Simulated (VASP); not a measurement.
# FeSi2 (P4/mmm) in VASP: notebook

FeSi2 is run at these levels: PBEsol; tasks: single point, relaxation of cell and atoms.

Everything below comes from runs of VASP 6.6.1. Logs are shortened: lines on timing, memory, paths and dates and some standing lists are left out, and cuts for length are marked.

**1. The cell of the first run**

Symmetry: P4/mmm, No. 123, tetragonal system. The conventional cell has a = 2.679 Å, b = 2.679 Å, c = 5.105 Å, α = 90.00°, β = 90.00°, γ = 90.00°. Within 3.1 Å of Fe (site symmetry 4/mmm) lie 8 Si at 2.35 Å and 4 Fe at 2.68 Å. Si (site symmetry 4mm) has 6 Si at 2.33 to 2.77 Å and 4 Fe at 2.35 Å within 3.1 Å.

**2. Single point, PBEsol**

Input file INCAR:

```
SYSTEM = FeSi2
  ALGO = Normal
  EDIFF = 1E-6
  ENCUT = 520
  GGA = PS
  ISIF = 2
  ISMEAR = -1
  LASPH = .TRUE.
  LCHARG = .FALSE.
  LREAL = .FALSE.
  LWAVE = .FALSE.
  NBANDS = 15
  NELM = 80
  PREC = Accurate
  SIGMA = 0.15
```

Input file KPOINTS:

```
k-points
0
G
  16 16 8
  0 0 0
```

Input file POSCAR:

```
FeSi2
1.0
    2.6793823690      0.0000000000      0.0000000000
    0.0000000000      2.6793823690      0.0000000000
    0.0000000000      0.0000000000      5.1047680241
Fe Si
1 2
Direct
    0.0000000000      0.0000000000      0.0000000000
    0.5000000000      0.5000000000      0.2716124498
    0.5000000000      0.5000000000      0.7283875502
```

Potentials or basis: VASP PAW PBE potentials, release 64 (Fe, Si).

Started as:

```bash
$ cat potpaw_PBE.64/Fe/POTCAR potpaw_PBE.64/Si/POTCAR > POTCAR
$ mpirun -np 1 vasp_std > vasp.out
```

OUTCAR:

```text
SYSTEM = FeSi2
   EDIFF = 1E-6
   ENCUT = 520
   GGA = PS
   ISIF = 2
   ISMEAR = -1
   LASPH = .TRUE.
   LREAL = .FALSE.
   NELM = 80
   PREC = Accurate

 ion  position               nearest neighbor table
   1  0.000  0.000  0.000-   2 2.35   3 2.35   2 2.35   3 2.35   2 2.35   3 2.35   2 2.35   3 2.35

   2  0.500  0.500  0.272-   3 2.33   1 2.35   1 2.35   1 2.35   1 2.35   3 2.77
   3  0.500  0.500  0.728-   2 2.33   1 2.35   1 2.35   1 2.35   1 2.35   2 2.77

  LATTYP: Found a simple tetragonal cell.
 ALAT       =     2.6793823690
 C/A-ratio  =     1.9052032600

  Lattice vectors:

 A1 = (   2.6793823690,   0.0000000000,   0.0000000000)
 A2 = (   0.0000000000,   2.6793823690,   0.0000000000)
 A3 = (   0.0000000000,   0.0000000000,   5.1047680241)

Analysis of symmetry for initial positions (statically):
=====================================================================
 Subroutine PRICEL returns:
 Original cell was already a primitive cell.

 Routine SETGRP: Setting up the symmetry group for a
 simple tetragonal supercell.

 Subroutine GETGRP returns: Found 16 space group operations
 (whereof 16 operations were pure point group operations)
 out of a pool of 16 trial point group operations.

The static configuration has the point symmetry D_4h.

Analysis of symmetry for dynamics (positions and initial velocities):
=====================================================================
 Subroutine PRICEL returns:
 Original cell was already a primitive cell.

 Routine SETGRP: Setting up the symmetry group for a
 simple tetragonal supercell.

 Subroutine GETGRP returns: Found 16 space group operations
 (whereof 16 operations were pure point group operations)
 out of a pool of 16 trial point group operations.

The dynamic configuration has the point symmetry D_4h.

 Subroutine INISYM returns: Found 16 space group operations
 (whereof 16 operations are pure point group operations),
 and found     1 'primitive' translations

----------------------------------------------------------------------------------------

                                     Primitive cell

  volume of cell :      36.6476

  direct lattice vectors                    reciprocal lattice vectors
     2.679382369  0.000000000  0.000000000     0.373220340  0.000000000  0.000000000
     0.000000000  2.679382369  0.000000000     0.000000000  0.373220340  0.000000000
     0.000000000  0.000000000  5.104768024     0.000000000  0.000000000  0.195895288

  length of vectors
     2.679382369  2.679382369  5.104768024     0.373220340  0.373220340  0.195895288

  position of ions in fractional coordinates (direct lattice)
     0.000000000  0.000000000  0.000000000
     0.500000000  0.500000000  0.271612450
     0.500000000  0.500000000  0.728387550

  ion indices of the primitive-cell ions
   primitive index   ion index
                 1           1
                 2           2
                 3           3

----------------------------------------------------------------------------------------

 KPOINTS: k-points

Automatic generation of k-mesh.
 Grid dimensions read from file:
 generate k-points for:   16   16    8

 Generating k-lattice:

  Cartesian coordinates                     Fractional coordinates (reciprocal lattice)
     0.023326271  0.000000000  0.000000000     0.062500000  0.000000000  0.000000000
     0.000000000  0.023326271  0.000000000     0.000000000  0.062500000  0.000000000
     0.000000000  0.000000000  0.024486911     0.000000000  0.000000000  0.125000000

  Length of vectors
     0.023326271  0.023326271  0.024486911

  Shift w.r.t. Gamma in fractional coordinates (k-lattice)
     0.000000000  0.000000000  0.000000000

 Subroutine IBZKPT returns following result:
 ===========================================

 Found    225 irreducible k-points:

 Following reciprocal coordinates:
            Coordinates               Weight
  0.000000  0.000000  0.000000      1.000000
  0.062500  0.000000  0.000000      4.000000
  0.125000  0.000000  0.000000      4.000000
  0.187500  0.000000  0.000000      4.000000
  0.250000  0.000000  0.000000      4.000000
  0.312500  0.000000  0.000000      4.000000
[... 16 lines left out ...]
  0.437500  0.125000  0.000000      8.000000
  0.500000  0.125000  0.000000      4.000000
 [... further k-points ...]
   k-points           NKPTS =    225   k-points in BZ     NKDIM =    225   number of bands    NBANDS=     15
   number of dos      NEDOS =    301   number of ions     NIONS =      3
   total plane-waves  NPLWV =  16000
   dimension x,y,z NGX =    20 NGY =   20 NGZ =   40
   dimension x,y,z NGXF=    40 NGYF=   40 NGZF=   80
   ions per type =               1   2
   NGX,Y,Z   is equivalent  to a cutoff of  12.41, 12.41, 13.03 a.u.
   NGXF,Y,Z  is equivalent  to a cutoff of  24.82, 24.82, 26.05 a.u.
 SYSTEM =  FeSi2
   PREC   = accura    normal or accurate (medium, high low for compatibility)
   ISTART =      0    job   : 0-new  1-cont  2-samecut
   ICHARG =      2    charge: 1-file 2-atom 10-const
   ISPIN  =      1    spin polarized calculation?
   LNONCOLLINEAR =      F non collinear calculations
   LSORBIT =      F    spin-orbit coupling
   LASPH  =      T    aspherical Exc in radial PAW
   ENCUT  =  520.0 eV  38.22 Ry    6.18 a.u.   4.98  4.98  9.49*2*pi/ulx,y,z
   NELM   =     80;   NELMIN=  2; NELMDL= -5     # of ELM steps
   EDIFF  = 0.1E-05   stopping-criterion for ELM
   LREAL  =      F    real-space projection
   EDIFFG = 0.1E-04   stopping-criterion for IOM
   NSW    =      0    number of steps for IOM
   IBRION =     -1    ionic relax: 0-MD 1-quasi-New 2-CG
   NFREE  =      0    steps in history (QN), initial steepest desc. (CG)
   ISIF   =      2    stress and relaxation
   ISYM   =      2    0-nonsym 1-usesym 2-fastsym
   POTIM  = 0.5000    time-step for ionic-motion
   TEBEG  =    0.0;   TEEND  =   0.0 temperature during run
   PSTRESS=    0.0 pullay stress
   NELECT =      16.0000    total number of electrons
   NUPDOWN=      -1.0000    fix difference up-down
   EMIN   =  10.00;   EMAX   =-10.00  energy-range for DOS
   EFERMI =   0.00;   METHOD = LEGACY
   ISMEAR =    -1;   SIGMA  =   0.15  broadening in eV -4-tet -1-fermi 0-gaus
   EFERMI_NEDOS =   21; number of points for ismear=-14 and -15
   IALGO  =     38    algorithm
   IMIX   =      4    mixing-type and parameters
     AMIX     =   0.40;   BMIX     =  1.00
     AMIX_MAG =   1.60;   BMIX_MAG =  1.00
  volume/ion in A,a.u.               =      12.22        82.44
  Fermi-wavevector in a.u.,A,eV,Ry     =   1.241937  2.346921 20.985740  1.542408
  Thomas-Fermi vector in A             =   2.376314
   LORBIT       =      0    0 simple, 1 ext, 2 COOP (PROOUT), +10 PAW based schemes
   GGA     = PS    functional components
   LHFCALC =     F    Hartree Fock is set to
   AEXX    =    0.0000 exact exchange contribution
   IVDW    =     0    specifies the selected vdW correction
   LEPSILON=     F    determine dielectric tensor
   LRPA    =     F    only Hartree local field effects (RPA)
 non-spin polarized calculation
  energy-cutoff  :      520.00
  volume of cell :       36.65
 maximum number of plane-waves:      1008
 NGX is ok and might be reduce to    20
   NGX =  9   NGY =  9   NGZ = 19

 number of electron      16.0000001 magnetization

 Free energy of the ion-electron system (eV)
  ---------------------------------------------------
  ext. energy  EPLUGINS =         0.00000000
  ---------------------------------------------------
  free energy    TOTEN  =       -21.99175034 eV

  energy without entropy =      -21.90944442  energy(sigma->0) =      -21.95059738

 E-fermi :   9.9619     XC(G=0): -12.1157

 val. band max:        9.9606431346   @ k =   0.3125   0.2500   0.0000
 cond. band min:       9.9832512931   @ k =   0.5000   0.3750   0.1250
 fundamental gap:      0.0226081584
 Fermi energy:         9.9618770943

 k-point     1 :       0.0000    0.0000    0.0000
  band No.  band energies     occupation
      1      -3.9930      2.00000
      2       0.8354      2.00000
      3       1.9946      2.00000
      4       6.4106      2.00000
      5       8.3645      1.99995
      6       8.5132      1.99987
      7       8.5132      1.99987
      8       9.3948      1.95540
      9      14.6094      0.00000
     10      14.6094      0.00000
     11      16.6218      0.00000
     12      17.1655      0.00000
     13      18.0510      0.00000
     14      18.2189      0.00000
     15      19.7065      0.00000

 k-point     2 :       0.0625    0.0000    0.0000
  band No.  band energies     occupation
      1      -3.9131      2.00000
      2       0.8912      2.00000
      3       2.0714      2.00000
      4       6.4101      2.00000
      5       8.3609      1.99995
      6       8.4422      1.99992
      7       8.5283      1.99986
      8       9.3214      1.97242
      9      13.7230      0.00000
     10      14.7220      0.00000
     11      16.7146      0.00000
     12      17.4858      0.00000
     13      17.5774      0.00000
     14      18.4944      0.00000
     15      19.7306      0.00000

 k-point     3 :       0.1250    0.0000    0.0000
  band No.  band energies     occupation
      1      -3.6743      2.00000
      2       1.0566      2.00000
      3       2.2999      2.00000
      4       6.3806      2.00000
      5       8.2400      1.99998
      6       8.3294      1.99996
      7       8.5716      1.99981
      8       9.1245      1.99250
      9      12.2801      0.00000
     10      15.0407      0.00000
     11      16.2388      0.00000
     12      17.0127      0.00000
     13      17.6791      0.00000
     14      18.7770      0.00000
     15      19.8019      0.00000
[... 343 lines left out ...]
 k-point    23 :       0.4375    0.1250    0.0000
  band No.  band energies     occupation
      1      -0.1846      2.00000
      2       2.8648      2.00000
      3       3.1178      2.00000
      4       5.1967      2.00000
      5       6.2035      2.00000
      6       7.2827      2.00000
      7       8.0419      1.99999
      8       9.2127      1.98654
      9      10.1111      0.53991
     10      11.7199      0.00002
     11      12.6592      0.00000
     12      15.1474      0.00000
     13      18.2468      0.00000
     14      19.1502      0.00000
     15      20.8278      0.00000

 k-point    24 :       0.5000    0.1250    0.0000
  band No.  band energies     occupation
      1       0.2756      2.00000
      2       2.3144      2.00000
      3       3.2673      2.00000
      4       5.4623      2.00000
      5       6.0656      2.00000
      6       7.0999      2.00000
      7       8.0673      1.99999
      8       9.2495      1.98283
      9      10.1271      0.49901
     10      11.5401      0.00005
     11      12.4017      0.00000
     12      15.3476      0.00000
     13      18.3375      0.00000
     14      18.9257      0.00000
     15      20.9302      0.00000

 [... further k-points ...]
[... 5 lines left out ...]
  --------------------------------------------------------------------------------------
  -------------------------------------------------------------------------------------
  Total        0.1061364      0.1061364      0.1184698      0.0000000      0.0000000     -0.0000000
  in kB        4.6401230      4.6401230      5.1793225      0.0000000      0.0000000     -0.0000000
  external PRESSURE =       4.8198562 kB  Pullay stress =       0.0000000 kB

 VOLUME and BASIS-vectors are now :
 -----------------------------------------------------------------------------
  energy-cutoff  :      520.00
  volume of cell :       36.65
      direct lattice vectors                 reciprocal lattice vectors
     2.679382369  0.000000000  0.000000000     0.373220340  0.000000000  0.000000000
     0.000000000  2.679382369  0.000000000     0.000000000  0.373220340  0.000000000
     0.000000000  0.000000000  5.104768024     0.000000000  0.000000000  0.195895288

 POSITION                                       TOTAL-FORCE (eV/Angst)
 -----------------------------------------------------------------------------------
      0.00000      0.00000      0.00000         0.000000     -0.000000     -0.000000
      1.33969      1.33969      1.38652         0.000000      0.000000      0.019952
      1.33969      1.33969      3.71825        -0.000000     -0.000000     -0.019952
 -----------------------------------------------------------------------------------
    total drift:                               -0.000000      0.000000      0.000000

  FREE ENERGIE OF THE ION-ELECTRON SYSTEM (eV)
  ---------------------------------------------------
  free  energy   TOTEN  =       -21.9917503422 eV

  energy  without entropy=      -21.9094444242  energy(sigma->0) =      -21.95059738
```

Wall time 53 s (1 thread of Intel Xeon Platinum 8488C (Sapphire Rapids), shared host); peak memory 0.24 GiB.

Results:

```yaml
Free_energy: -21.9918 eV
Pressure: 0.5 GPa
Largest_force: 0.020 eV/Å
Band_gap_on_the_k_mesh: zero (bands 8 and 9 overlap by 0.37 eV)
```

Forces in eV/Å, atoms in the order of the input:
```
Fe   0.000  0.000  0.000
Si   0.000  0.000  0.020
Si   0.000  0.000 -0.020
```

Caveat: the PAW data sets were made with another functional, which shifts forces and pressure a little; the run has no spin polarisation.

(Part 1 of 2 ends here.)

The gap in the log of VASP goes by the Fermi energy; the results here count the filled bands.